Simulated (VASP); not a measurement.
Input of a VASP 6.6.1 run:

The input INCAR:

```
SYSTEM = Yb
PREC = Accurate ; ENCUT = 520
EDIFF = 1E-8 ; ISMEAR = -1
SIGMA = 0.05 ; LREAL = .FALSE.
LASPH = .TRUE. ; NELM = 60
ALGO = Normal ; ISIF = 2
LWAVE = .FALSE. ; LCHARG = .FALSE.
GGA = PE ; LEFG = .TRUE.
NBANDS = 18
```

The input KPOINTS:

```
regular mesh
0
G
  13 13 13
  0 0 0
```

File POSCAR:

```
Yb
1.0
    0.0000000000      2.6112781245      2.6112781245
    2.6112781245      0.0000000000      2.6112781245
    2.6112781245      2.6112781245      0.0000000000
Yb
1
Direct
    0.0000000000      0.0000000000      0.0000000000
```

Potentials or basis: VASP PAW PBE potentials, release 64 (Yb).

Run with:

```bash
$ cat potpaw_PBE.64/Yb/POTCAR > POTCAR
$ mpirun -np 1 vasp_std > vasp.out
```

(1) Estimate the band gap on the k mesh.

(2) What does it give for the pressure?

Answers

(1) 0.04 eV, indirect (least direct gap 0.16 eV).

(2) -0.2 GPa.

Caveat: without QUAD_EFG the Cq values of the log hold for a quadrupole moment of 1 mb, not for the nuclei; spin-orbit coupling is left out, which moves the levels of the heavy elements.

Time and hardware: the VASP run behind this took 2.2 min on one MPI rank of Intel Xeon Platinum 8259CL (Skylake/Cascade Lake). The host was shared with other jobs.
